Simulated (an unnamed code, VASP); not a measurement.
# One calculation of Co5H, two programs

File INCAR:

```
ALGO = Normal ; AMIX = 0.1
AMIX_MAG = 0.4 ; BMIX = 1E-4
BMIX_MAG = 1E-4 ; DIPOL = 0.5 0.5 0.505
EDIFF = 1E-6 ; ENCUT = 450
GGA = PS ; GGA_COMPAT = False
IDIPOL = 3 ; ISIF = 2
ISMEAR = 0 ; ISPIN = 2
KPAR = 4 ; LASPH = True
LCHARG = True ; LDIPOL = True
LMAXMIX = 4 ; LORBIT = 11
LREAL = False ; LVACPOTAV = True
LVHAR = True ; LWAVE = False
MAGMOM = 1.94 1.87 1.83 1.86 1.92 1 ; NBANDS = 36
NELM = 300 ; NELMDL = -8
PREC = Accurate ; SIGMA = 0.1
```

The input KPOINTS:

```
k-points
0
Gamma
  12 12 1
```

The input POSCAR:

```
Co5H
1.0
    2.4564239303      0.0000000000      0.0000000000
   -1.2282119652      2.1273255261      0.0000000000
    0.0000000000      0.0000000000     26.9388241190
Co H
5 1
Direct
    0.6666666667      0.3333333333      0.3155297337
    0.3333333333      0.6666666667      0.3892042942
    0.6666666667      0.3333333333      0.4631036639
    0.3333333333      0.6666666667      0.5374086796
    0.6666666667      0.3333333333      0.6089481499
    1.0000000000      1.0000000000      0.7172038141
```

Input for the unnamed code:

```yaml
crystal:
  lattice:
    - [2.4564239303, 0.0, 0.0]
    - [-1.2282119652, 2.1273255261, 0.0]
    - [0.0, 0.0, 26.938824119]
  atoms:
    - { symbol: Co, position: [0.6666666667, 0.3333333333, 0.3155297337], spin: 1.94 }
    - { symbol: Co, position: [0.3333333333, 0.6666666667, 0.3892042942], spin: 1.87 }
    - { symbol: Co, position: [0.6666666667, 0.3333333333, 0.4631036639], spin: 1.83 }
    - { symbol: Co, position: [0.3333333333, 0.6666666667, 0.5374086796], spin: 1.86 }
    - { symbol: Co, position: [0.6666666667, 0.3333333333, 0.6089481499], spin: 1.92 }
    - { symbol: H, position: [1.0, 1.0, 0.7172038141], spin: 1.0 }
basis:
  ecutwfc: 420
kpoints:
  mp_grid: { grid: [12, 12, 1] }
hamiltonian:
  xc: pbesol
scf:
  occupations: { method: gaussian, width: 0.1 }
output:
  forces: true
  stress: true
  eigenvalues: true
  populations: true
magnetization:
  spin_polarized: true
efield:
  axis: 3
  dipole_correction: true
  ramp_width: 0.04
```

Alike in both runs: task single point; functional PBEsol; k mesh 12 × 12 × 1; occupations gaussian, width 0.1 eV; collinear spin.

|  | VASP | unnamed code |
| --- | --- | --- |
| version | VASP 6.6.1 | unnamed code |
| potentials or method | VASP PAW PBE potentials, release 64 (Co, H) | scalar-relativistic, plane waves, PAW |
| plane-wave cutoff (eV) | 450 | 420 |
| valence electrons in the cell | 46 | 86 |

|  | VASP | unnamed code | unnamed code less VASP |
| --- | --- | --- | --- |
| gap on the k mesh at the Fermi level (eV) | none | none | - |
| rms of the force components (eV/Å) | 0.251 | 0.168 | -0.0838 |
| net moment per atom (μB) | 0.91 | 1.40 | +0.495 |
| size of the moment on the site where the two differ most (μB) | 0.75 | 1.78 | +1.024 |
| work function, face that differs most (eV) | 5.16 | 5.18 | +0.014 |

The net moments are unlike, so the other rows may belong to different states. VASP's potentials were made for PBE, not for PBEsol. Site moments also hang on the region over which each program counts them. Atom by atom the forces differ by 0.151 eV/Å (rms over components). A gap of «none» marks a metal or a gap that the smearing closes. VASP's potentials hold 46 valence electrons a cell and the unnamed code's 86, so a difference there can come from the potentials and not from the codes.

Time and hardware:

|  | unnamed code | VASP |
| --- | --- | --- |
| wall time | 7.3 s | not given |
| run on | 4 threads | 4 cores (one MPI rank each) |
| processor | AMD EPYC 9R45 (Zen 5) | Intel Xeon 6975P-C (Granite Rapids) |
| launch command | `dft run input.yaml --threads 4 --pin off --max-ram 10240MiB --backend cpu --events-out ev --progress --plain --runs-dir out` | `mpirun -np 4 vasp_std > vasp.out` |

Each run was timed once on a host shared with other jobs, which can slow it. A run may also have computed things that aren't shown. The unnamed code was a development build. These times show the scale of the cost.
